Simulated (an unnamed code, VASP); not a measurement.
## One calculation of Na3Cl, two programs

File INCAR:

```
  PREC = Accurate
  ENCUT = 520
  EDIFF = 1E-7
  ISMEAR = -1
  SIGMA = 0.05
  LREAL = False
  LASPH = True
  NELM = 60
  ALGO = Normal
  ISIF = 2
  LWAVE = False
  LCHARG = False
  GGA = PS
  NBANDS = 22
```

KPOINTS

```
Automatic mesh
0
Gamma
  8 8 3
```

Contents of POSCAR:

```
Na3Cl
1.0
    3.4864163500      0.0000000000      0.0000000000
    0.0000000000      3.4864163500      0.0000000000
    0.0000000000      0.0000000000      9.4869652300
Cl Na
1 3
Direct
   -0.0049800000      0.0081840000      0.0015140000
    0.4961450000      0.5008980000      0.1748940000
    0.5029430000      0.4939540000      0.8190910000
   -0.0022840000     -0.0041440000      0.5042720000
```

File input.yaml:

```yaml
crystal:
  lattice:
    - [3.48641635, 0.0, 0.0]
    - [0.0, 3.48641635, 0.0]
    - [0.0, 0.0, 9.48696523]
  atoms:
    - { symbol: Cl, position: [-0.00498, 0.008184, 0.001514] }
    - { symbol: Na, position: [0.496145, 0.500898, 0.174894] }
    - { symbol: Na, position: [0.502943, 0.493954, 0.819091] }
    - { symbol: Na, position: [-0.002284, -0.004144, 0.504272] }
kpoints:
  mp_grid: { grid: [8, 8, 3] }
scf:
  occupations: { method: fermi_dirac, width: 0.05 }
hamiltonian:
  xc: pbesol
  pseudopotentials: { kind: all_electron, lapw: { basis_error: 0.001 } }
output:
  forces: true
  stress: true
  eigenvalues: true
  populations: true
```

Change from the starting cell: atoms moved at random, drawn with an rms of 0.05 Å.

Alike in both runs: task single point; functional PBEsol; k mesh 8 × 8 × 3; occupations fermi-dirac, width 0.05 eV; no spin polarisation.

|  | VASP | unnamed code |
| --- | --- | --- |
| version | VASP 6.6.1 | unnamed code |
| potentials or method | VASP PAW PBE potentials, release 64 (Cl, Na_pv), cutoff 520 eV | all-electron LAPW, scalar-relativistic |

The unnamed code gave:

| Quantity | Value |
| --- | --- |
| gap on the k mesh at the Fermi level (eV) | none |
| pressure (GPa) | 0.0 |
| traceless stress, the component that is largest in VASP (GPa) | -0.16 |
| rms of the force components (eV/Å) | 0.019 |

Problem. Which values does VASP return?

Solution. gap on the k mesh at the Fermi level (eV): none; pressure (GPa): 0.0; traceless stress, the component that is largest in VASP (GPa): -0.17; rms of the force components (eV/Å): 0.018.

VASP's potentials were made for PBE, not for PBEsol. Atom by atom the forces differ by 0.001 eV/Å (rms over components). A gap of «none» marks a metal or a gap that the smearing closes. The unnamed code ran all-electron here, and VASP with PAW potentials.

Cost of the runs:

|  | VASP | unnamed code |
| --- | --- | --- |
| wall time | not given | 28 s |
| run on | 1 core | 2 threads |
| processor | Intel Xeon 8259CL | Arm Neoverse V2 |
| launch command | `mpirun -np 1 vasp_std > vasp.out` | `dft run input.yaml --threads 2 --pin off --max-ram 8192MiB --backend cpu --events-out ev --progress --plain --runs-dir out` |

Each time is that of a single run on a host shared with other jobs, which can slow it. A run may also have computed things that aren't shown. The unnamed code was a development build.
